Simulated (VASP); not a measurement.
**Mg3CdS4: single point with PBE**

Crystal: Mg3CdS4.

```
Mg Cd S
1.0
     3.82489    0.00000    0.00000
     0.00000    3.82489    0.00000
     0.00000    0.00000   10.84649
Mg Cd S
3 1 4
Direct
  0.00000 0.00000 0.74494
  0.00000 0.00000 0.25506
  0.50000 0.50000 0.50000
  0.50000 0.50000 0.00000
  0.00000 0.00000 0.00000
  0.50000 0.50000 0.25697
  0.00000 0.00000 0.50000
  0.50000 0.50000 0.74303
```

```json
{
 "Program": "VASP 6.6.1",
 "Task": "single point",
 "Functional": "PBE",
 "Potentials or basis": "VASP PAW PBE potentials, release 64 (Mg, Cd, S)",
 "Cutoff": "520 eV",
 "k mesh": "8 × 8 × 4",
 "Occupations": "gaussian, width 0.02 eV",
 "Spin": "no spin polarisation"
}
```

```yaml
Pressure: -3.9 GPa
Largest_force: 0.026 eV/Å
Band_gap_on_the_k_mesh: 1.00 eV (least direct gap 1.67 eV)
```

Forces in eV/Å, atoms in the order of the input:
```
Mg   0.000  0.000 -0.012
Mg   0.000  0.000  0.012
Mg   0.000  0.000  0.000
Cd   0.000  0.000  0.000
S    0.000  0.000  0.000
S    0.000  0.000  0.026
S    0.000  0.000  0.000
S    0.000  0.000 -0.026
```

Levels at points of the mesh, in eV from the valence-band top:
| k point | band 18 | band 19 | band 20 | band 21 | band 22 | band 23 | band 24 | band 25 |
| --- | --- | --- | --- | --- | --- | --- | --- | --- |
| (0.00, 0.00, 0.00) | -1.19 | -0.47 | -0.45 | -0.45 | 1.22 | 2.30 | 3.93 | 4.04 |
| (0.50, 0.00, 0.00) | -0.85 | -0.85 | -0.44 | 0.00 | 3.82 | 3.88 | 4.93 | 4.94 |
| (0.50, 0.50, 0.00) | -1.92 | -1.90 | -1.90 | -1.89 | 1.00 | 2.08 | 4.23 | 4.32 |
| (0.00, 0.00, 0.50) | -0.87 | -0.87 | -0.57 | -0.57 | 1.62 | 2.73 | 3.34 | 3.67 |
| (0.50, 0.00, 0.50) | -0.92 | -0.88 | -0.85 | 0.00 | 4.36 | 4.58 | 4.69 | 4.77 |
| (0.50, 0.50, 0.50) | -2.24 | -2.21 | -2.16 | -2.16 | 1.59 | 3.00 | 3.03 | 3.24 |

It took 87 s on 1 thread of AMD EPYC 9R45 96-Core Processor (Zen 5) (shared host), peak memory 0.34 GiB.

Caveat: the cell stands under tension. A k mesh can miss the band edges.
